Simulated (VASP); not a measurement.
# Si8HO16 (a cell with a defect) in VASP: notebook

Runs on Si8HO16 (a cell with a defect). Level: PBE. Tasks: single point.

Everything below comes from runs of VASP 6.6.1. Logs are shortened: lines on timing, memory, paths and dates and some standing lists are left out, and cuts for length are marked.

### 1 The cell of the first run

The cell holds a defect, 50 atoms: a = 9.964 Å, b = 9.964 Å, c = 6.963 Å, α = 90.00°, β = 90.00°, γ = 90.00°.

### 2 Single point, PBE

INCAR

```
ALGO = Normal ; EDIFF = 1E-6
ENCUT = 520 ; GGA = PE
GGA_COMPAT = F ; ISIF = 2
ISMEAR = 0 ; LASPH = T
LCHARG = T ; LELF = T
LREAL = Auto ; LVHAR = T
LWAVE = F ; NBANDS = 160
NELM = 120 ; PREC = Accurate
SIGMA = 0.02
```

KPOINTS

```
k-points
0
Gamma
  1 1 2
```

POSCAR

```
Si8HO16
1.0
    9.9640000000      0.0000000000      0.0000000000
    0.0000000000      9.9640000000      0.0000000000
    0.0000000000      0.0000000000      6.9630000000
Si O H
16 32 2
Direct
    0.1506395200      0.1506395200      0.0000000000
    0.0974646900      0.3987570900      0.2640236700
    0.3527322600      0.3527322600      0.5000000000
    0.3987570900      0.0974646900      0.7359763300
    0.1464893500      0.6403929100      0.9962370800
    0.0944306000      0.8908652200      0.2390843400
    0.3422302600      0.8391275300      0.4956481500
    0.4025021700      0.5948549500      0.7580892000
    0.6403929100      0.1464893500      0.0037629200
    0.5948549500      0.4025021700      0.2419108000
    0.8391275300      0.3422302600      0.5043518500
    0.8908652200      0.0944306000      0.7609156600
    0.6561097000      0.6561097000      0.0000000000
    0.5955967400      0.9005644700      0.2558786800
    0.8484063400      0.8484063400      0.5000000000
    0.9005644700      0.5955967400      0.7441213200
    0.1287337500      0.0421453200      0.1696319400
    0.1957050700      0.3798273300      0.4487402100
    0.3929239100      0.4392111100      0.6897039500
    0.3001828800      0.1375242500      0.9119246200
    0.3798273300      0.1957050700      0.5512597900
    0.4392111100      0.3929239100      0.3102960500
    0.1375242500      0.3001828800      0.0880753800
    0.0421453200      0.1287337500      0.8303680600
    0.1080272300      0.5514782000      0.1840836800
    0.1888087100      0.8493861700      0.4195847900
    0.3691822200      0.9440088500      0.6701061500
    0.3041032900      0.6205297500      0.9412935800
    0.3632761600      0.6879190100      0.5755260600
    0.4418169200      0.8667509400      0.3154064800
    0.1183202500      0.7959686700      0.0526693000
    0.0575679600      0.6025790300      0.8076677700
    0.6025790300      0.0575679600      0.1923322300
    0.6879190100      0.3632761600      0.4244739400
    0.8667509400      0.4418169200      0.6845935200
    0.7959686700      0.1183202500      0.9473307000
    0.8493861700      0.1888087100      0.5804152100
    0.9440088500      0.3691822200      0.3298938500
    0.6205297500      0.3041032900      0.0587064200
    0.5514782000      0.1080272300      0.8159163200
    0.6260982400      0.5562391700      0.1791672500
    0.6921367100      0.8720022700      0.4401481500
    0.8841265000      0.9396707800      0.6872777900
    0.8100544500      0.6379962700      0.9285106600
    0.8720022700      0.6921367100      0.5598518500
    0.9396707800      0.8841265000      0.3127222100
    0.6379962700      0.8100544500      0.0714893400
    0.5562391700      0.6260982400      0.8208327500
    0.1203357600      0.1241990600      0.5501134500
    0.1241990600      0.1203357600      0.4498865500
```

Potentials or basis: VASP PAW PBE potentials, release 64 (Si, O, H).

On the command line:

```console
$ cat potpaw_PBE.64/Si/POTCAR potpaw_PBE.64/O/POTCAR potpaw_PBE.64/H/POTCAR > POTCAR
$ mpirun -np 1 vasp_std > vasp.out
```

OUTCAR:

```text
EDIFF = 1E-6
   ENCUT = 520
   GGA = PE
   ISIF = 2
   ISMEAR = 0
   LASPH = T
   LREAL = Auto
   NELM = 120
   PREC = Accurate

 ion  position               nearest neighbor table
   1  0.151  0.151  0.000-  17 1.62  24 1.62  23 1.62  20 1.62   2 3.13   4 3.13   6 3.13  12 3.13

   2  0.097  0.399  0.264-  23 1.62  38 1.62  25 1.62  18 1.63   3 3.06   5 3.08  11 3.12   1 3.13

   3  0.353  0.353  0.500-  19 1.63  22 1.63  21 1.63  18 1.63   8 3.05  10 3.05   2 3.06   4 3.06

   4  0.399  0.097  0.736-  20 1.62  27 1.62  40 1.62  21 1.63   3 3.06   9 3.08   7 3.12   1 3.13

   5  0.146  0.640  0.996-  31 1.62  25 1.63  32 1.63  28 1.63  16 3.05   6 3.06   8 3.08   2 3.08

   6  0.094  0.891  0.239-  17 1.62  26 1.62  31 1.62  46 1.63   5 3.06  15 3.08   7 3.09   1 3.13

   7  0.342  0.839  0.496-  29 1.62  26 1.62  30 1.62  27 1.62  14 3.09   6 3.09   8 3.10   4 3.12

   8  0.403  0.595  0.758-  29 1.62  48 1.62  19 1.63  28 1.63   3 3.05   5 3.08  13 3.10   7 3.10

   9  0.640  0.146  0.004-  36 1.62  40 1.63  33 1.63  39 1.63  14 3.05  12 3.06  10 3.08   4 3.08

  10  0.595  0.403  0.242-  34 1.62  41 1.62  22 1.63  39 1.63   3 3.05   9 3.08  13 3.10  11 3.10

  11  0.839  0.342  0.504-  34 1.62  37 1.62  35 1.62  38 1.62  16 3.09  12 3.09  10 3.10   2 3.12

  12  0.891  0.094  0.761-  24 1.62  37 1.62  36 1.62  43 1.63   9 3.06  15 3.08  11 3.09   1 3.13

  13  0.656  0.656  0.000-  44 1.62  47 1.62  41 1.62  48 1.62  14 3.08  16 3.08   8 3.10  10 3.10

  14  0.596  0.901  0.256-  30 1.62  47 1.62  33 1.63  42 1.63   9 3.05  13 3.08  15 3.08   7 3.09

  15  0.848  0.848  0.500-  42 1.63  45 1.63  43 1.63  46 1.63   6 3.08  12 3.08  14 3.08  16 3.08

  16  0.901  0.596  0.744-  35 1.62  44 1.62  32 1.63  45 1.63   5 3.05  13 3.08  15 3.08  11 3.09

  17  0.129  0.042  0.170-   1 1.62   6 1.62
  18  0.196  0.380  0.449-   2 1.63   3 1.63
  19  0.393  0.439  0.690-   8 1.63   3 1.63
  20  0.300  0.138  0.912-   1 1.62   4 1.62
  21  0.380  0.196  0.551-   4 1.63   3 1.63
  22  0.439  0.393  0.310-  10 1.63   3 1.63
[... 24 lines left out ...]
  47  0.638  0.810  0.071-  13 1.62  14 1.62
  48  0.556  0.626  0.821-   8 1.62  13 1.62
  49  0.120  0.124  0.550-  50 0.70
  50  0.124  0.120  0.450-  49 0.70

  LATTYP: Found a simple tetragonal cell.
 ALAT       =     9.9640000000
 C/A-ratio  =     0.6988157367

  Lattice vectors:

 A1 = (   9.9640000000,   0.0000000000,   0.0000000000)
 A2 = (   0.0000000000,   9.9640000000,   0.0000000000)
 A3 = (   0.0000000000,   0.0000000000,   6.9630000000)

Analysis of symmetry for initial positions (statically):
=====================================================================
 Subroutine PRICEL returns:
 Original cell was already a primitive cell.

 Routine SETGRP: Setting up the symmetry group for a
 simple tetragonal supercell.

 Subroutine GETGRP returns: Found  2 space group operations
 (whereof  2 operations were pure point group operations)
 out of a pool of 16 trial point group operations.

The static configuration has the point symmetry C_2 .

Analysis of symmetry for dynamics (positions and initial velocities):
=====================================================================
 Subroutine PRICEL returns:
 Original cell was already a primitive cell.

 Routine SETGRP: Setting up the symmetry group for a
 simple tetragonal supercell.

 Subroutine GETGRP returns: Found  2 space group operations
 (whereof  2 operations were pure point group operations)
 out of a pool of 16 trial point group operations.

The dynamic configuration has the point symmetry C_2 .

 Subroutine INISYM returns: Found  2 space group operations
 (whereof  2 operations are pure point group operations),
 and found     1 'primitive' translations

----------------------------------------------------------------------------------------

                                     Primitive cell

  volume of cell :     691.2957

  direct lattice vectors                    reciprocal lattice vectors
     9.964000000  0.000000000  0.000000000     0.100361301  0.000000000  0.000000000
     0.000000000  9.964000000  0.000000000     0.000000000  0.100361301  0.000000000
     0.000000000  0.000000000  6.963000000     0.000000000  0.000000000  0.143616257

  length of vectors
     9.964000000  9.964000000  6.963000000     0.100361301  0.100361301  0.143616257

  position of ions in fractional coordinates (direct lattice)
     0.150639520  0.150639520  0.000000000
     0.097464690  0.398757090  0.264023670
     0.352732260  0.352732260  0.500000000
     0.398757090  0.097464690  0.735976330
     0.146489350  0.640392910  0.996237080
     0.094430600  0.890865220  0.239084340
[... 42 lines left out ...]
     0.120335760  0.124199060  0.550113450
     0.124199060  0.120335760  0.449886550

  ion indices of the primitive-cell ions
   primitive index   ion index
                 1           1
                 2           2
                 3           3
                 4           4
                 5           5
                 6           6
[... 42 lines left out ...]
                49          49
                50          50

----------------------------------------------------------------------------------------

 KPOINTS: k-points

Automatic generation of k-mesh.
 Grid dimensions read from file:
 generate k-points for:    1    1    2

 Generating k-lattice:

  Cartesian coordinates                     Fractional coordinates (reciprocal lattice)
     0.100361301  0.000000000  0.000000000     1.000000000  0.000000000  0.000000000
     0.000000000  0.100361301  0.000000000     0.000000000  1.000000000  0.000000000
     0.000000000  0.000000000  0.071808129     0.000000000  0.000000000  0.500000000

  Length of vectors
     0.100361301  0.100361301  0.071808129

  Shift w.r.t. Gamma in fractional coordinates (k-lattice)
     0.000000000  0.000000000  0.000000000

 Subroutine IBZKPT returns following result:
 ===========================================

 Found      2 irreducible k-points:

 Following reciprocal coordinates:
            Coordinates               Weight
  0.000000  0.000000  0.000000      1.000000
  0.000000  0.000000  0.500000      1.000000
   k-points           NKPTS =      2   k-points in BZ     NKDIM =      2   number of bands    NBANDS=    160
   number of dos      NEDOS =    301   number of ions     NIONS =     50
   total plane-waves  NPLWV = 345600
   dimension x,y,z NGX =    80 NGY =   80 NGZ =   54
   dimension x,y,z NGXF=   160 NGYF=  160 NGZF=  108
   ions per type =              16  32   2
   NGX,Y,Z   is equivalent  to a cutoff of  13.35, 13.35, 12.89 a.u.
   NGXF,Y,Z  is equivalent  to a cutoff of  26.70, 26.70, 25.79 a.u.
 SYSTEM =  unknown system
   PREC   = accura    normal or accurate (medium, high low for compatibility)
   ISTART =      0    job   : 0-new  1-cont  2-samecut
   ICHARG =      2    charge: 1-file 2-atom 10-const
   ISPIN  =      1    spin polarized calculation?
   LNONCOLLINEAR =      F non collinear calculations
   LSORBIT =      F    spin-orbit coupling
   LASPH  =      T    aspherical Exc in radial PAW
   ENCUT  =  520.0 eV  38.22 Ry    6.18 a.u.  18.53 18.53 12.95*2*pi/ulx,y,z
   NELM   =    120;   NELMIN=  2; NELMDL= -5     # of ELM steps
   EDIFF  = 0.1E-05   stopping-criterion for ELM
   LREAL  =      T    real-space projection
   EDIFFG = 0.1E-04   stopping-criterion for IOM
   NSW    =      0    number of steps for IOM
   IBRION =     -1    ionic relax: 0-MD 1-quasi-New 2-CG
   NFREE  =      0    steps in history (QN), initial steepest desc. (CG)
   ISIF   =      2    stress and relaxation
   ISYM   =      2    0-nonsym 1-usesym 2-fastsym
   POTIM  = 0.5000    time-step for ionic-motion
   TEBEG  =    0.0;   TEEND  =   0.0 temperature during run
   PSTRESS=    0.0 pullay stress
   NELECT =     258.0000    total number of electrons
   NUPDOWN=      -1.0000    fix difference up-down
   EMIN   =  10.00;   EMAX   =-10.00  energy-range for DOS
   EFERMI =   0.00;   METHOD = LEGACY
   ISMEAR =     0;   SIGMA  =   0.02  broadening in eV -4-tet -1-fermi 0-gaus
   EFERMI_NEDOS =   21; number of points for ismear=-14 and -15
   IALGO  =     38    algorithm
   IMIX   =      4    mixing-type and parameters
     AMIX     =   0.40;   BMIX     =  1.00
     AMIX_MAG =   1.60;   BMIX_MAG =  1.00
  volume/ion in A,a.u.               =      13.83        93.30
  Fermi-wavevector in a.u.,A,eV,Ry     =   1.178673  2.227370 18.902177  1.389271
  Thomas-Fermi vector in A             =   2.314998
   LORBIT       =      0    0 simple, 1 ext, 2 COOP (PROOUT), +10 PAW based schemes
   GGA     = PE    functional components
   LHFCALC =     F    Hartree Fock is set to
   AEXX    =    0.0000 exact exchange contribution
   IVDW    =     0    specifies the selected vdW correction
   LEPSILON=     F    determine dielectric tensor
   LRPA    =     F    only Hartree local field effects (RPA)
 non-spin polarized calculation
 Gauss-broadening in eV      SIGMA  =   0.02
  energy-cutoff  :      520.00
  volume of cell :      691.30
 maximum number of plane-waves:     18626
 NGX is ok and might be reduce to    80

 number of electron     257.9999966 magnetization

 Free energy of the ion-electron system (eV)
  ---------------------------------------------------
  ext. energy  EPLUGINS =         0.00000000
  ---------------------------------------------------
  free energy    TOTEN  =      -385.80046783 eV

  energy without entropy =     -385.80046783  energy(sigma->0) =     -385.80046783

 E-fermi :   0.2130     XC(G=0):  -8.5046

 val. band max:        0.1169832862   @ k =   0.0000   0.0000   0.0000
 cond. band min:       5.8634503534   @ k =   0.0000   0.0000   0.0000
 fundamental gap:      5.7464670672
 Fermi energy:         0.2130300355

 k-point     1 :       0.0000    0.0000    0.0000
  band No.  band energies     occupation
      1     -19.2284      2.00000
      2     -18.7990      2.00000
      3     -18.7858      2.00000
      4     -18.7820      2.00000
      5     -18.7755      2.00000
      6     -18.3453      2.00000
[... 133 lines left out ...]
    140       9.0215      0.00000
    141       9.1344      0.00000

 k-point     2 :       0.0000    0.0000    0.5000
  band No.  band energies     occupation
      1     -18.9898      2.00000
      2     -18.9784      2.00000
      3     -18.7966      2.00000
      4     -18.7822      2.00000
      5     -18.7721      2.00000
      6     -18.7650      2.00000
[... 133 lines left out ...]
    140       9.1627      0.00000
    141       9.2129      0.00000
 [bands above 141 left out]

------------------------ aborting loop because EDIFF is reached ----------------------------------------

  FORCE on cell =-STRESS in cart. coord.  units (eV):
  Direction    XX          YY          ZZ          XY          YZ          ZX
  --------------------------------------------------------------------------------------
  -------------------------------------------------------------------------------------
  Total        8.0059726      8.0059726      8.5492167      0.2208517      0.5996595     -0.5996598
  in kB       18.5549954     18.5549954     19.8140419      0.5118557      1.3897973     -1.3897980
  external PRESSURE =      18.9746776 kB  Pullay stress =       0.0000000 kB

 VOLUME and BASIS-vectors are now :
 -----------------------------------------------------------------------------
  energy-cutoff  :      520.00
  volume of cell :      691.30
      direct lattice vectors                 reciprocal lattice vectors
     9.964000000  0.000000000  0.000000000     0.100361301  0.000000000  0.000000000
     0.000000000  9.964000000  0.000000000     0.000000000  0.100361301  0.000000000
     0.000000000  0.000000000  6.963000000     0.000000000  0.000000000  0.143616257

 POSITION                                       TOTAL-FORCE (eV/Angst)
 -----------------------------------------------------------------------------------
      1.50097      1.50097      0.00000         0.000618      0.000618      0.000000
      0.97114      3.97322      1.83840        -0.012653      0.014243     -0.013321
      3.51462      3.51462      3.48150        -0.000929     -0.000929      0.000000
      3.97322      0.97114      5.12460         0.014243     -0.012653      0.013321
      1.45962      6.38087      6.93680         0.010738      0.008742      0.001165
      0.94091      8.87658      1.66474        -0.004002      0.031445     -0.020025
[... 42 lines left out ...]
      1.19903      1.23752      3.83044        -0.099216      0.098861      1.763982
      1.23752      1.19903      3.13256         0.098861     -0.099216     -1.763982
 -----------------------------------------------------------------------------------
    total drift:                                0.011414      0.011415     -0.000000

  FREE ENERGIE OF THE ION-ELECTRON SYSTEM (eV)
  ---------------------------------------------------
  free  energy   TOTEN  =      -385.8004678347 eV

  energy  without entropy=     -385.8004678347  energy(sigma->0) =     -385.80046783
```

Wall time 13 min (1 thread of Oxide Virtual Turin-like, shared host); peak memory 0.71 GiB.

Results:

| Quantity | Value |
| --- | --- |
| Free energy | -385.8005 eV |
| Pressure | 1.9 GPa |
| Largest force | 1.770 eV/Å |
| Band gap on the k mesh | 5.75 eV |

Forces on the atoms (eV/Å):
```
Si   0.001  0.001  0.000
Si  -0.013  0.014 -0.013
Si  -0.001 -0.001  0.000
Si   0.014 -0.013  0.013
Si   0.011  0.009  0.001
Si  -0.004  0.031 -0.020
Si  -0.011 -0.022  0.003
Si   0.014 -0.006  0.003
Si   0.009  0.011 -0.001
Si  -0.006  0.014 -0.003
Si  -0.022 -0.011 -0.003
Si   0.031 -0.004  0.020
Si   0.014  0.014  0.000
Si  -0.011  0.010  0.001
Si  -0.017 -0.017  0.000
Si   0.010 -0.011 -0.001
O   -0.002 -0.008  0.001
O   -0.002 -0.009 -0.007
O   -0.002  0.003 -0.008
O    0.006 -0.006 -0.020
O   -0.009 -0.002  0.007
O    0.003 -0.002  0.008
O   -0.006  0.006  0.020
O   -0.008 -0.002 -0.001
O    0.006 -0.003 -0.006
O    0.002  0.007 -0.003
O   -0.003  0.002 -0.013
O   -0.001 -0.001 -0.009
O    0.005  0.007  0.007
O    0.003 -0.001  0.011
O    0.003 -0.011  0.005
O   -0.005  0.003  0.006
O    0.003 -0.005 -0.006
O    0.007  0.005 -0.007
O   -0.001  0.003 -0.011
O   -0.011  0.003 -0.005
O    0.007  0.002  0.003
O    0.002 -0.003  0.013
O   -0.001 -0.001  0.009
O   -0.003  0.006  0.006
O    0.001 -0.005 -0.008
O    0.002 -0.002 -0.005
O   -0.003  0.001 -0.014
O   -0.004 -0.004 -0.013
O   -0.002  0.002  0.005
O    0.001 -0.003  0.014
O   -0.004 -0.004  0.013
O   -0.005  0.001  0.008
H   -0.099  0.099  1.764
H    0.099 -0.099 -1.764
```

Levels at points of the mesh, in eV from the valence-band top:
```tsv
k point	band 127	band 128	band 129	band 130	band 131	band 132
(0.00, 0.00, 0.00)	-0.31	-0.26	0.00	5.75	7.59	7.63
(0.00, 0.00, 0.50)	-0.17	-0.13	-0.12	6.86	7.02	7.83
```

Caveat: the k points lie up to 0.63 Å⁻¹ apart.

### 3 Single point, PBE

INCAR

```
PREC = Accurate
ENCUT = 520
EDIFF = 1E-6
ISMEAR = 0
SIGMA = 0.02
LREAL = Auto
LASPH = T
NELM = 120
ALGO = Normal
ISIF = 2
LWAVE = F
LCHARG = T
GGA = PE
LELF = T
LVHAR = T
NBANDS = 160
GGA_COMPAT = F
```

KPOINTS

```
Automatic mesh
0
Gamma
  1 1 2
```

POSCAR, as its differences from that of step 2:

```diff
@@ -56,3 +56,3 @@
     0.5562391700      0.6260982400      0.8208327500
-    0.1203357600      0.1241990600      0.5501134500
-    0.1241990600      0.1203357600      0.4498865500
+    0.1202253800      0.1243094300      0.5529770800
+    0.1243094300      0.1202253800      0.4470229200
```

Potentials or basis: VASP PAW PBE potentials, release 64 (Si, O, H).

On the command line:

```console
$ cat potpaw_PBE.64/Si/POTCAR potpaw_PBE.64/O/POTCAR potpaw_PBE.64/H/POTCAR > POTCAR
$ mpirun -np 1 vasp_std > vasp.out
```

Wall time 13 min (1 thread of Oxide Virtual Turin-like, shared host); peak memory 0.71 GiB.

Results (log left out):

```
Free energy            : -385.8364 eV
Pressure               : 1.8 GPa
Largest force          : 0.102 eV/Å
Band gap on the k mesh : 5.75 eV
```

Forces on the atoms (eV/Å):
```
Si   0.013  0.013  0.000
Si  -0.013  0.014 -0.003
Si  -0.004 -0.004  0.000
Si   0.014 -0.013  0.003
Si   0.011  0.007  0.001
Si  -0.008  0.015 -0.007
Si  -0.012 -0.020  0.005
Si   0.014 -0.007  0.001
Si   0.007  0.011 -0.001
Si  -0.007  0.014 -0.001
Si  -0.020 -0.012 -0.005
Si   0.015 -0.008  0.007
Si   0.014  0.014  0.000
Si  -0.011  0.009  0.001
Si  -0.016 -0.016  0.000
Si   0.009 -0.011 -0.001
O   -0.001 -0.005 -0.009
O    0.001 -0.001 -0.010
O   -0.002  0.004 -0.007
O    0.000 -0.006 -0.016
O   -0.001  0.001  0.010
O    0.004 -0.002  0.007
O   -0.006  0.000  0.016
O   -0.005 -0.001  0.009
O    0.006 -0.003 -0.007
O    0.003  0.003 -0.008
O   -0.001  0.002 -0.011
O   -0.002  0.000 -0.009
O    0.005  0.007  0.007
O    0.003 -0.001  0.010
O    0.003 -0.006  0.006
O   -0.004  0.003  0.006
O    0.003 -0.004 -0.006
O    0.007  0.005 -0.007
O   -0.001  0.003 -0.010
O   -0.006  0.003 -0.006
O    0.003  0.003  0.008
O    0.002 -0.001  0.011
O    0.000 -0.002  0.009
O   -0.003  0.006  0.007
O    0.001 -0.005 -0.008
O    0.003 -0.002 -0.005
O   -0.002  0.002 -0.010
O   -0.004 -0.003 -0.013
O   -0.002  0.003  0.005
O    0.002 -0.002  0.010
O   -0.003 -0.004  0.013
O   -0.005  0.001  0.008
H   -0.008  0.006  0.102
H    0.006 -0.008 -0.102
```

Stress tensor (GPa, compression positive):
```
 1.86  0.06 -0.13
 0.06  1.86  0.13
-0.13  0.13  1.73
```

Levels at points of the mesh, in eV from the valence-band top:
| k point | band 125 | band 126 | band 127 | band 128 | band 129 | band 130 | band 131 | band 132 | band 133 | band 134 |
| --- | --- | --- | --- | --- | --- | --- | --- | --- | --- | --- |
| (0.00, 0.00, 0.00) | -0.44 | -0.34 | -0.31 | -0.24 | 0.00 | 5.75 | 7.59 | 7.63 | 7.69 | 7.88 |
| (0.00, 0.00, 0.50) | -0.32 | -0.23 | -0.16 | -0.13 | -0.12 | 6.85 | 7.03 | 7.83 | 7.84 | 7.89 |

Caveat: the k points lie up to 0.63 Å⁻¹ apart.
